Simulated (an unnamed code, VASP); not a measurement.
**Cd in VASP and in the unnamed code**

Contents of INCAR:

```
  PREC = Accurate
  ENCUT = 600
  EDIFF = 1E-6
  ISMEAR = -1
  SIGMA = 0.1
  LREAL = False
  LASPH = True
  NELM = 100
  ALGO = Normal
  ISIF = 3
  LWAVE = False
  LCHARG = False
  GGA = B5
  ALDAX = 1.0
  AGGAX = 1.0
  AGGAC = 1.0
  ALDAC = 0.0
  IBRION = 2
  NSW = 80
  EDIFFG = -0.01
```

Contents of KPOINTS:

```
Automatic mesh
0
Gamma
  5 5 5
```

The input POSCAR:

```
Cd
1.0
    5.5686472891      0.0000000000      0.0000000000
    0.0000000000      5.5686472891      0.0000000000
    0.0000000000      0.0000000000      5.5686472891
Cd
8
Direct
    0.0000000000      0.0000000000      0.0000000000
    0.5000000000      0.5000000000      0.5000000000
    0.2500000000      0.0000000000      0.5000000000
    0.7500000000      0.0000000000      0.5000000000
    0.5000000000      0.2500000000      0.0000000000
    0.5000000000      0.7500000000      0.0000000000
    0.0000000000      0.5000000000      0.2500000000
    0.0000000000      0.5000000000      0.7500000000
```

Input for the unnamed code:

```yaml
crystal:
  lattice:
    - [5.5686472891, 0.0, 0.0]
    - [0.0, 5.5686472891, 0.0]
    - [0.0, 0.0, 5.5686472891]
  atoms:
    - { symbol: Cd, position: [0.0, 0.0, 0.0] }
    - { symbol: Cd, position: [0.5, 0.5, 0.5] }
    - { symbol: Cd, position: [0.25, 0.0, 0.5] }
    - { symbol: Cd, position: [0.75, 0.0, 0.5] }
    - { symbol: Cd, position: [0.5, 0.25, 0.0] }
    - { symbol: Cd, position: [0.5, 0.75, 0.0] }
    - { symbol: Cd, position: [0.0, 0.5, 0.25] }
    - { symbol: Cd, position: [0.0, 0.5, 0.75] }
hamiltonian:
  xc: blyp
  pseudopotentials:
    kind: paw
    paw:
      Cd: "pseudopotentials/Cd.paw"
basis:
  ecutwfc: 420
  fft_grid_basis: typed
kpoints:
  mp_grid: { grid: [5, 5, 5], shift: [0, 0, 0] }
magnetization:
  spin_polarized: false
scf:
  occupations: { method: fermi_dirac, width: 0.1 }
relax:
  max_steps: 60
  f_tol: 0.01
  cell: {}
```

Alike in both runs: task relaxation of cell and atoms; functional BLYP; k mesh 5 × 5 × 5; occupations fermi-dirac, width 0.1 eV; no spin polarisation.

```csv
,VASP,unnamed code
version,VASP 6.6.1,unnamed code
potentials or method,"VASP PAW PBE potentials, release 64 (Cd), cutoff 600 eV","plane waves (420 eV) with PAW, scalar-relativistic"
valence electrons in the cell,96,160
```

```csv
,VASP,unnamed code,unnamed code less VASP
relaxed volume (Å³/atom),27.21,27.03,-0.174
relaxed length of the cell vector where the two differ most in proportion (Å),6.015,6.002,-0.0128
```

VASP's potentials were made for PBE, not for BLYP. VASP's potentials hold 96 valence electrons a cell and the unnamed code's 160, so a difference there can come from the potentials and not from the codes.

Noted on VASP's run: the volume moved by over 15 %.

Time and hardware:

|  | VASP | unnamed code |
| --- | --- | --- |
| wall time | not given | 15 s |
| run on | 1 core | 4 threads |
| processor | Intel Xeon 6975P-C (Granite Rapids) | Arm Neoverse V2 |
| launch command | `mpirun -np 1 vasp_std > vasp.out` | `dft run input.yaml --threads 4 --pin off --max-ram 8192MiB --backend cpu --events-out ev --progress --plain --runs-dir out` |

Each time is that of a single run on a shared host, so it is rough. The unnamed code's time covers its whole relaxation, of 7 steps. The unnamed code was a development build.
